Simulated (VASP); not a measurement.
Input of a VASP 6.6.1 run:

Contents of INCAR:

```
PREC     = Accurate       # precision mode
ENCUT    = 400            # plane-wave cutoff, eV
EDIFF    = 1E-6           # SCF threshold, eV
ISMEAR   = 0              # smearing method
SIGMA    = 0.05           # smearing width, eV
LREAL    = False          # projectors in reciprocal space
LASPH    = True           # aspherical terms in the spheres
NELM     = 120            # most SCF steps
ALGO     = Normal         # electronic algorithm
ISIF     = 2              # what is computed and relaxed
LWAVE    = False          # write WAVECAR
LCHARG   = False          # write CHGCAR
GGA      = PE             # functional
NBANDS   = 48             # bands
GGA_COMPAT= False
```

The input KPOINTS:

```
regular mesh
0
Gamma
  2 2 2
```

POSCAR

```
Si
1.0
    0.0000000000      5.4300000000      5.4300000000
    5.4300000000      0.0000000000      5.4300000000
    5.4300000000      5.4300000000      0.0000000000
Si
17
Direct
   -0.0159558011      0.0459749540     -0.0149082873
    0.1258096685      0.1334954880      0.1268417127
    0.0145143646     -0.0106366483      0.4981613260
    0.1257942910      0.1335125230      0.6140500921
    0.0023287293      0.5124268877      0.0034272560
    0.1087694291      0.6720046041      0.1097163904
    0.0023018416      0.5124337017      0.4820160221
    0.1515314917      0.6181651934      0.6152434622
    0.4971351750     -0.0106270718      0.0155313076
    0.6129867403      0.1335648250      0.1268160221
    0.4971231123     -0.0106172192      0.4981487109
    0.6399948435      0.0781539595      0.6410193370
    0.4810491713      0.5124607735      0.0033211786
    0.6142368324      0.6181583794      0.1525187845
    0.5147649171      0.4538676796      0.5157763352
    0.6142352670      0.6181647330      0.6152662063
    0.8469697053      0.4577544199      0.8477505525
```

Potentials or basis: VASP PAW PBE potentials, release 64 (Si).

Run with:

```bash
$ cat potpaw_PBE.64/Si/POTCAR > POTCAR
$ mpirun -np 1 vasp_std > vasp.out
```

(1) What does it give for the largest force?

(2) Estimate the band gap on the k mesh.

(3) What does it give for the pressure?

Answers

(1) 0.598 eV/Å.

(2) zero (bands 34 and 35 overlap by 0.06 eV).

(3) 4.9 GPa.

Caveat: the k points lie up to 0.50 Å⁻¹ apart.

Cost: the PBE single point behind this (17 atoms in its input) took 2.1 min (wall time) on one MPI rank of Intel Xeon 8481C. The host was shared with other jobs, which can slow a run.
